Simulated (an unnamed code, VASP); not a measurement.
# One calculation of BaBrF, two programs

```
Ba F Br
1.0
     4.41845    0.00000    0.00000
    -2.20922    3.82649    0.00000
     0.00000    0.00000   30.72168
Ba F Br
1 1 1
Direct
  0.00000 0.00000 0.30422
  0.33333 0.66667 0.33095
  0.66667 0.33333 0.24368
```

Alike in both runs: task single point; functional r2SCAN0; k mesh 6 × 6 × 1; no spin polarisation.

|  | VASP | unnamed code |
| --- | --- | --- |
| version | VASP 6.6.1 | unnamed code |
| potentials or method | VASP PAW PBE potentials, release 64 (Ba_sv, F, Br) | plane waves, PAW |
| plane-wave cutoff (eV) | 580 | 500 |
| occupations | gaussian, width 0.01 eV | fixed |
| valence electrons in the cell | 24 | 24 |

|  | VASP | unnamed code | unnamed code less VASP |
| --- | --- | --- | --- |
| gap on the k mesh at the Fermi level (eV) | 5.91 | 6.02 | +0.110 |
| rms of the force components (eV/Å) | 0.017 | 0.023 | +0.0066 |

VASP's potentials were made for PBE, not for r2SCAN0. Atom by atom the forces differ by 0.040 eV/Å (rms over components). The unnamed code's warnings: stress exchange threshold loose, stress scf threshold loose, xc potential rough in thin density.

Neither program's run includes spin-orbit coupling.

Cost of the runs:

- unnamed code: 79 s of wall time on 4 threads of an AMD EPYC 9R45 (Zen 5), started by `dft run input.yaml --threads 4 --pin off --max-ram 5529MiB --backend cpu --events-out ev --progress --plain --runs-dir out`.

Each time is that of a single run on a shared host, so it is rough. A time includes anything else that the run computed. The unnamed code was a development build.
